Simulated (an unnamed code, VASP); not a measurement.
**GaSb in VASP and in the unnamed code**

```
Ga Sb
1.0
     4.34917    0.00000    0.00000
    -2.17458    3.76649    0.00000
     0.00000    0.00000   18.91029
Ga Sb
2 2
Direct
  0.33333 0.66667 0.27525
  0.00000 0.22222 0.52407
  0.66667 0.33333 0.23797
  0.33333 0.88889 0.48678
```

Alike in both runs: task single point; functional PBE; dispersion D3(BJ); k mesh 6 × 6 × 1; occupations gaussian, width 0.05 eV; no spin polarisation.

|  | VASP | unnamed code |
| --- | --- | --- |
| version | VASP 6.6.1 | unnamed code |
| potentials or method | VASP PAW PBE potentials, release 64 (Ga_d, Sb) | scalar-relativistic, plane waves, PAW |
| plane-wave cutoff (eV) | 400 | 420 |
| valence electrons in the cell | 36 | 56 |

```csv
,VASP,unnamed code,unnamed code less VASP
gap on the k mesh at the Fermi level (eV),0.31,0.33,+0.017
least direct gap on the mesh (eV),0.31,0.33,+0.017
rms of the force components (eV/Å),0.084,0.079,-0.0059
```

VASP's potentials hold 36 valence electrons a cell and the unnamed code's 56, so a difference there can come from the potentials and not from the codes.

Neither program's run includes spin-orbit coupling.

Cost of the runs:

- unnamed code: 20 s of wall time on 1 thread of an Arm Neoverse V2, started by `dft run input.yaml --threads 1 --pin off --max-ram 3072MiB --backend cpu --events-out ev --progress --plain --runs-dir out`.

Each time is that of a single run on a host shared with other jobs, which can slow it. A run may also have computed things that aren't shown. The unnamed code was a development build. These times show the scale of the cost.
